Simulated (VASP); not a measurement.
Wanted: the native input for a VASP 6.6.1 run.

```
Task                   : single point
Functional             : PBE
Potentials or basis    : VASP PAW PBE potentials, release 64 (Ca_sv, Si, N)
Cutoff                 : 600 eV
k mesh                 : 6 × 6 × 4
Occupations            : gaussian, width 0.1 eV
Spin                   : collinear spin, ferromagnetic start
Starting moments       : [0.0, 0.0, 1.0] μB
Dipole correction      : no
Further INCAR settings : ALGO = Normal; EDIFF = 1e-06; NBANDS = 20
```

The structure of CaSiN lies in POSCAR:

```
CaSiN
1.0
    3.2171696300      0.0000000000      0.0000000000
    0.0000000000      3.2171696300      0.0000000000
    0.0000000000      0.0000000000      4.4228480000
Ca Si N
1 1 1
Direct
    0.0000000000      0.0000000000      0.0000000000
    0.0000000000      0.0000000000      0.5000000000
    0.5000000000      0.5000000000      0.0000000000
```

The cell was generated, and may not be a known phase.

These files were run (other wordings do the same):

INCAR

```
PREC = Accurate
ENCUT = 600
EDIFF = 1E-6
ISMEAR = 0
SIGMA = 0.1
LREAL = False
LASPH = True
NELM = 200
ALGO = Normal
ISIF = 2
LWAVE = False
LCHARG = False
ISPIN = 2
MAGMOM = 0 0 1
LORBIT = 11
GGA = PE
NBANDS = 20
GGA_COMPAT = False
```

KPOINTS

```
regular mesh
0
Gamma
  6 6 4
```

Potentials or basis: VASP PAW PBE potentials, release 64 (Ca_sv, Si, N).

Command:

```console
$ cat potpaw_PBE.64/Ca_sv/POTCAR potpaw_PBE.64/Si/POTCAR potpaw_PBE.64/N/POTCAR > POTCAR
$ mpirun -np 1 vasp_std > vasp.out
```

It gave:

```json
{"Pressure": "27.2 GPa", "Net moment": "0.00 μB per cell", "Valence electrons inside the program's atomic spheres": "Ca 8.73; Si 1.62; N 3.54"}
```

Caveat: the stress differs along the axes, from 4 to 73 GPa.

Run time: 31 s on 1 thread of Intel Xeon 8481C, with other jobs on the host, peak memory 0.23 GiB.
